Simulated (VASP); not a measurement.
# ZnGe2P6 (R-3m) in VASP: further runs

The runs below take ZnGe2P6 through single point, relaxation of cell and atoms, with PBE+D3(BJ).

All numbers are computed with VASP 6.6.1; they aren't measurements. Logs are shortened: lines on timing, memory, paths and dates and some standing lists are left out, and cuts for length are marked.

## (1) The cell of the first run

The structure is trigonal, space group R-3m (No. 166). The conventional cell has a = 7.237 Å, b = 7.237 Å, c = 9.807 Å, α = 90.00°, β = 90.00°, γ = 120.00°. Within 3.1 Å of Ge (site symmetry 3m) lie 1 Zn at 2.34 Å and 6 P at 2.53 to 2.82 Å. P (site symmetry m) has 4 P at 2.30 to 3.05 Å and 1 Zn at 2.43 Å and 2 Ge at 2.53 to 2.82 Å within 3.1 Å. Zn (site symmetry -3m) has 2 Ge at 2.34 Å and 6 P at 2.43 Å within 3.1 Å.

## (2) Single point, PBE+D3(BJ)

File INCAR:

```
SYSTEM = ZnGe2P6
PREC = Accurate
ENCUT = 520
EDIFF = 1E-7
ISMEAR = 0
SIGMA = 0.1
LREAL = .False.
LASPH = .True.
NELM = 60
ALGO = Normal
ISIF = 2
LWAVE = .False.
LCHARG = .False.
GGA = PE
IVDW = 12
NBANDS = 45
```

File KPOINTS:

```
Automatic mesh
0
Gamma
  3 3 3
  0 0 0
```

File POSCAR:

```
ZnGe2P6
1.0
    3.6185961110      2.0891974388      3.2690969478
   -3.6185961110      2.0891974388      3.2690969478
    0.0000000000     -4.1783948776      3.2690969478
Ge P Zn
2 6 1
Direct
    0.2616851978      0.2616851978      0.2616851978
    0.7383148022      0.7383148022      0.7383148022
    0.7826299118      0.2595334790      0.7826299118
    0.7826299118      0.7826299118      0.2595334790
    0.2595334790      0.7826299118      0.7826299118
    0.2173700882      0.7404665210      0.2173700882
    0.7404665210      0.2173700882      0.2173700882
    0.2173700882      0.2173700882      0.7404665210
    0.5000000000      0.5000000000      0.5000000000
```

Potentials or basis: VASP PAW PBE potentials, release 64 (Ge_d, P, Zn).

Started as:

```bash
cat potpaw_PBE.64/Ge_d/POTCAR potpaw_PBE.64/P/POTCAR potpaw_PBE.64/Zn/POTCAR > POTCAR
mpirun -np 1 vasp_std > vasp.out
```

OUTCAR:

```text
SYSTEM = ZnGe2P6
   PREC = Accurate
   ENCUT = 520
   EDIFF = 1E-7
   ISMEAR = 0
   LREAL = .False.
   LASPH = .True.
   NELM = 60
   ISIF = 2
   GGA = PE
   IVDW = 12
 IVDW          = 12

 ion  position               nearest neighbor table
   1  0.262  0.262  0.262-   9 2.34   7 2.53   6 2.53   8 2.53   6 2.82   7 2.82   8 2.82
   2  0.738  0.738  0.738-   9 2.34   5 2.53   3 2.53   4 2.53   5 2.82   3 2.82   4 2.82
   3  0.783  0.260  0.783-   8 2.30   7 2.30   9 2.43   2 2.53   2 2.82
   4  0.783  0.783  0.260-   6 2.30   7 2.30   9 2.43   2 2.53   2 2.82
   5  0.260  0.783  0.783-   8 2.30   6 2.30   9 2.43   2 2.53   2 2.82
   6  0.217  0.740  0.217-   4 2.30   5 2.30   9 2.43   1 2.53   1 2.82
   7  0.740  0.217  0.217-   4 2.30   3 2.30   9 2.43   1 2.53   1 2.82
   8  0.217  0.217  0.740-   3 2.30   5 2.30   9 2.43   1 2.53   1 2.82
   9  0.500  0.500  0.500-   1 2.34   2 2.34   3 2.43   5 2.43   6 2.43   7 2.43   4 2.43   8 2.43

  LATTYP: Found a trigonal (rhomboedric) cell.
 ALAT       =     5.3052783722
 COS(alpha) =     0.0695482294

  Lattice vectors:

 A1 = (   3.6185961110,   2.0891974388,   3.2690969478)
 A2 = (  -3.6185961110,   2.0891974388,   3.2690969478)
 A3 = (   0.0000000000,  -4.1783948776,   3.2690969478)

Analysis of symmetry for initial positions (statically):
=====================================================================
 Subroutine PRICEL returns:
 Original cell was already a primitive cell.

 Routine SETGRP: Setting up the symmetry group for a
 trigonal (rhombohedral) supercell.

 Subroutine GETGRP returns: Found 12 space group operations
 (whereof 12 operations were pure point group operations)
 out of a pool of 12 trial point group operations.

The static configuration has the point symmetry D_3d.

Analysis of symmetry for dynamics (positions and initial velocities):
=====================================================================
 Subroutine PRICEL returns:
 Original cell was already a primitive cell.

 Routine SETGRP: Setting up the symmetry group for a
 trigonal (rhombohedral) supercell.

 Subroutine GETGRP returns: Found 12 space group operations
 (whereof 12 operations were pure point group operations)
 out of a pool of 12 trial point group operations.

The dynamic configuration has the point symmetry D_3d.

 Subroutine INISYM returns: Found 12 space group operations
 (whereof 12 operations are pure point group operations),
 and found     1 'primitive' translations

----------------------------------------------------------------------------------------

                                     Primitive cell

  volume of cell :     148.2855

  direct lattice vectors                    reciprocal lattice vectors
     3.618596111  2.089197439  3.269096948     0.138175133  0.079775450  0.101964958
    -3.618596111  2.089197439  3.269096948    -0.138175133  0.079775450  0.101964958
     0.000000000 -4.178394878  3.269096948     0.000000000 -0.159550901  0.101964958

  length of vectors
     5.305278372  5.305278372  5.305278372     0.189349789  0.189349789  0.189349789

  position of ions in fractional coordinates (direct lattice)
     0.261685198  0.261685198  0.261685198
     0.738314802  0.738314802  0.738314802
     0.782629912  0.259533479  0.782629912
     0.782629912  0.782629912  0.259533479
     0.259533479  0.782629912  0.782629912
     0.217370088  0.740466521  0.217370088
     0.740466521  0.217370088  0.217370088
     0.217370088  0.217370088  0.740466521
     0.500000000  0.500000000  0.500000000

  ion indices of the primitive-cell ions
   primitive index   ion index
                 1           1
                 2           2
                 3           3
                 4           4
                 5           5
                 6           6
                 7           7
                 8           8
                 9           9

----------------------------------------------------------------------------------------

 KPOINTS: Automatic mesh

Automatic generation of k-mesh.
 Grid dimensions read from file:
 generate k-points for:    3    3    3

 Generating k-lattice:

  Cartesian coordinates                     Fractional coordinates (reciprocal lattice)
     0.046058378  0.026591817  0.033988319     0.333333333  0.000000000 -0.000000000
    -0.046058378  0.026591817  0.033988319     0.000000000  0.333333333 -0.000000000
     0.000000000 -0.053183634  0.033988319    -0.000000000 -0.000000000  0.333333333

  Length of vectors
     0.063116596  0.063116596  0.063116596

  Shift w.r.t. Gamma in fractional coordinates (k-lattice)
     0.000000000  0.000000000  0.000000000

 Subroutine IBZKPT returns following result:
 ===========================================

 Found      6 irreducible k-points:

 Following reciprocal coordinates:
            Coordinates               Weight
  0.000000  0.000000  0.000000      1.000000
  0.333333  0.000000 -0.000000      6.000000
  0.333333  0.333333 -0.000000      6.000000
 -0.333333  0.333333  0.000000      6.000000
  0.333333  0.333333  0.333333      2.000000
 -0.333333  0.333333  0.333333      6.000000
   k-points           NKPTS =      6   k-points in BZ     NKDIM =      6   number of bands    NBANDS=     45
   number of dos      NEDOS =    301   number of ions     NIONS =      9
   total plane-waves  NPLWV =  64000
   dimension x,y,z NGX =    40 NGY =   40 NGZ =   40
   dimension x,y,z NGXF=    80 NGYF=   80 NGZF=   80
   ions per type =               2   6   1
   NGX,Y,Z   is equivalent  to a cutoff of  12.53, 12.53, 12.53 a.u.
   NGXF,Y,Z  is equivalent  to a cutoff of  25.07, 25.07, 25.07 a.u.
 SYSTEM =  ZnGe2P6
   PREC   = accura    normal or accurate (medium, high low for compatibility)
   ISTART =      0    job   : 0-new  1-cont  2-samecut
   ICHARG =      2    charge: 1-file 2-atom 10-const
   ISPIN  =      1    spin polarized calculation?
   LNONCOLLINEAR =      F non collinear calculations
   LSORBIT =      F    spin-orbit coupling
   LASPH  =      T    aspherical Exc in radial PAW
   ENCUT  =  520.0 eV  38.22 Ry    6.18 a.u.   9.86  9.86  9.86*2*pi/ulx,y,z
   NELM   =     60;   NELMIN=  2; NELMDL= -5     # of ELM steps
   EDIFF  = 0.1E-06   stopping-criterion for ELM
   LREAL  =      F    real-space projection
   EDIFFG = 0.1E-05   stopping-criterion for IOM
   NSW    =      0    number of steps for IOM
   IBRION =     -1    ionic relax: 0-MD 1-quasi-New 2-CG
   NFREE  =      0    steps in history (QN), initial steepest desc. (CG)
   ISIF   =      2    stress and relaxation
   ISYM   =      2    0-nonsym 1-usesym 2-fastsym
   POTIM  = 0.5000    time-step for ionic-motion
   TEBEG  =    0.0;   TEEND  =   0.0 temperature during run
   PSTRESS=    0.0 pullay stress
   NELECT =      70.0000    total number of electrons
   NUPDOWN=      -1.0000    fix difference up-down
   EMIN   =  10.00;   EMAX   =-10.00  energy-range for DOS
   EFERMI =   0.00;   METHOD = LEGACY
   ISMEAR =     0;   SIGMA  =   0.10  broadening in eV -4-tet -1-fermi 0-gaus
   EFERMI_NEDOS =   21; number of points for ismear=-14 and -15
   IALGO  =     38    algorithm
   IMIX   =      4    mixing-type and parameters
     AMIX     =   0.40;   BMIX     =  1.00
     AMIX_MAG =   1.60;   BMIX_MAG =  1.00
  volume/ion in A,a.u.               =      16.48       111.19
  Fermi-wavevector in a.u.,A,eV,Ry     =   1.274700  2.408834 22.107561  1.624860
  Thomas-Fermi vector in A             =   2.407453
   LORBIT       =      0    0 simple, 1 ext, 2 COOP (PROOUT), +10 PAW based schemes
   GGA     = PE    functional components
   LHFCALC =     F    Hartree Fock is set to
   AEXX    =    0.0000 exact exchange contribution
   IVDW    =    12    specifies the selected vdW correction
   LEPSILON=     F    determine dielectric tensor
   LRPA    =     F    only Hartree local field effects (RPA)
 non-spin polarized calculation
 Gauss-broadening in eV      SIGMA  =   0.10
  energy-cutoff  :      520.00
  volume of cell :      148.29
 maximum number of plane-waves:      4027
   NGX = 19   NGY = 19   NGZ = 19

 number of electron      70.0000009 magnetization

 Free energy of the ion-electron system (eV)
  ---------------------------------------------------
  ext. energy  EPLUGINS =         0.00000000
  ---------------------------------------------------
  free energy    TOTEN  =       -39.84081986 eV

  energy without entropy =      -39.80984769  energy(sigma->0) =      -39.82533378

 E-fermi :   8.2786     XC(G=0): -10.9311

 val. band max:        7.4469281793   @ k =   0.3333   0.3333   0.3333
 cond. band min:       8.2899692913   @ k =  -0.3333   0.3333   0.3333
 fundamental gap:      0.8430411120
 Fermi energy:         8.2786193826

 k-point     1 :       0.0000    0.0000    0.0000
  band No.  band energies     occupation
      1     -16.9902      2.00000
      2     -16.9838      2.00000
      3     -16.9718      2.00000
      4     -16.9718      2.00000
      5     -16.9708      2.00000
      6     -16.9708      2.00000
[... 37 lines left out ...]
     44      13.0902      0.00000
     45      13.8599      0.00000

 k-point     2 :       0.3333    0.0000   -0.0000
  band No.  band energies     occupation
      1     -16.9902      2.00000
      2     -16.9839      2.00000
      3     -16.9717      2.00000
      4     -16.9708      2.00000
      5     -16.9707      2.00000
      6     -16.9702      2.00000
[... 37 lines left out ...]
     44      12.2020      0.00000
     45      12.7890      0.00000

 k-point     3 :       0.3333    0.3333   -0.0000
  band No.  band energies     occupation
      1     -16.9904      2.00000
      2     -16.9839      2.00000
      3     -16.9713      2.00000
      4     -16.9704      2.00000
      5     -16.9704      2.00000
      6     -16.9696      2.00000
[... 37 lines left out ...]
     44      11.4882      0.00000
     45      11.9904      0.00000

 k-point     4 :      -0.3333    0.3333    0.0000
  band No.  band energies     occupation
      1     -16.9905      2.00000
      2     -16.9838      2.00000
      3     -16.9710      2.00000
      4     -16.9707      2.00000
      5     -16.9701      2.00000
      6     -16.9699      2.00000
[... 37 lines left out ...]
     44      11.6475      0.00000
     45      11.8403      0.00000

 k-point     5 :       0.3333    0.3333    0.3333
  band No.  band energies     occupation
      1     -16.9906      2.00000
      2     -16.9838      2.00000
      3     -16.9704      2.00000
      4     -16.9704      2.00000
      5     -16.9696      2.00000
      6     -16.9696      2.00000
[... 37 lines left out ...]
     44      10.0574      0.00000
     45      10.7416      0.00000

 k-point     6 :      -0.3333    0.3333    0.3333
  band No.  band energies     occupation
      1     -16.9903      2.00000
      2     -16.9842      2.00000
      3     -16.9703      2.00000
      4     -16.9702      2.00000
      5     -16.9698      2.00000
      6     -16.9696      2.00000
[... 37 lines left out ...]
     44      10.5789      0.00000
     45      11.2066      0.00000

------------------------ aborting loop because EDIFF is reached ----------------------------------------

 Edisp (eV)   -3.75172

 E8    (eV) :    -1.4943

  FORCE on cell =-STRESS in cart. coord.  units (eV):
  Direction    XX          YY          ZZ          XY          YZ          ZX
  --------------------------------------------------------------------------------------
  -------------------------------------------------------------------------------------
  Total       2.02721     2.02721    12.17876     0.00000     0.00000     0.00000
  in kB      21.90336    21.90336   131.58761     0.00000     0.00000     0.00000
  external pressure =       58.46 kB  Pullay stress =        0.00 kB

 VOLUME and BASIS-vectors are now :
 -----------------------------------------------------------------------------
  energy-cutoff  :      520.00
  volume of cell :      148.29
      direct lattice vectors                 reciprocal lattice vectors
     3.618596111  2.089197439  3.269096948     0.138175133  0.079775450  0.101964958
    -3.618596111  2.089197439  3.269096948    -0.138175133  0.079775450  0.101964958
     0.000000000 -4.178394878  3.269096948     0.000000000 -0.159550901  0.101964958

 POSITION                                       TOTAL-FORCE (eV/Angst)
 -----------------------------------------------------------------------------------
      0.00000      0.00000      2.56642         0.000000     -0.000000     -2.738168
      0.00000      0.00000      7.24087         0.000000     -0.000000      2.738168
      1.89287     -1.09285      5.96543         0.762993     -0.440514      0.741970
      0.00000      2.18570      5.96543         0.000000      0.881029      0.741970
     -1.89287     -1.09285      5.96543        -0.762993     -0.440514      0.741970
     -1.89287      1.09285      3.84186        -0.762993      0.440514     -0.741970
      1.89287      1.09285      3.84186         0.762993      0.440514     -0.741970
      0.00000     -2.18570      3.84186         0.000000     -0.881029     -0.741970
      0.00000      0.00000      4.90365         0.000000     -0.000000      0.000000
 -----------------------------------------------------------------------------------
    total drift:                               -0.000000      0.000000     -0.000000

  FREE ENERGIE OF THE ION-ELECTRON SYSTEM (eV)
  ---------------------------------------------------
  free  energy   TOTEN  =       -43.5925417618 eV

  energy  without entropy=      -43.5615695916  energy(sigma->0) =      -43.57705568
```

Run time: 41 s. Hardware: 1 thread of Intel Xeon Platinum 8375C at 2.90GHz (Ice Lake), shared host; peak memory 0.26 GiB.

Results:

| Property | Result |
| --- | --- |
| Free energy | -43.5925 eV |
| Pressure | 5.8 GPa |
| Largest force | 2.738 eV/Å |
| Band gap on the k mesh | zero (bands 35 and 36 overlap by 1.14 eV) |
| Dispersion energy per atom | -0.417 eV |

Forces on the atoms (eV/Å):
```
Ge   0.000  0.000 -2.738
Ge   0.000  0.000  2.738
P    0.763 -0.441  0.742
P    0.000  0.881  0.742
P   -0.763 -0.441  0.742
P   -0.763  0.441 -0.742
P    0.763  0.441 -0.742
P    0.000 -0.881 -0.742
Zn   0.000  0.000  0.000
```

Levels at points of the mesh, in eV from the Fermi level:
```tsv
k point	band 31	band 32	band 33	band 34	band 35	band 36	band 37	band 38	band 39	band 40
(0.00, 0.00, 0.00)	-4.44	-3.96	-2.88	-2.43	-2.43	-1.10	0.55	0.55	0.65	2.57
```

Caveat: the k points lie up to 0.40 Å⁻¹ apart, too coarse for converged energies and pressures of a metal; forces of over 1 eV/Å act on the atoms, so gaps and moduli don't describe the material at rest.

(Continued in part 2 of 2.)

The gap in the log of VASP goes by the Fermi energy; the results here count the filled bands.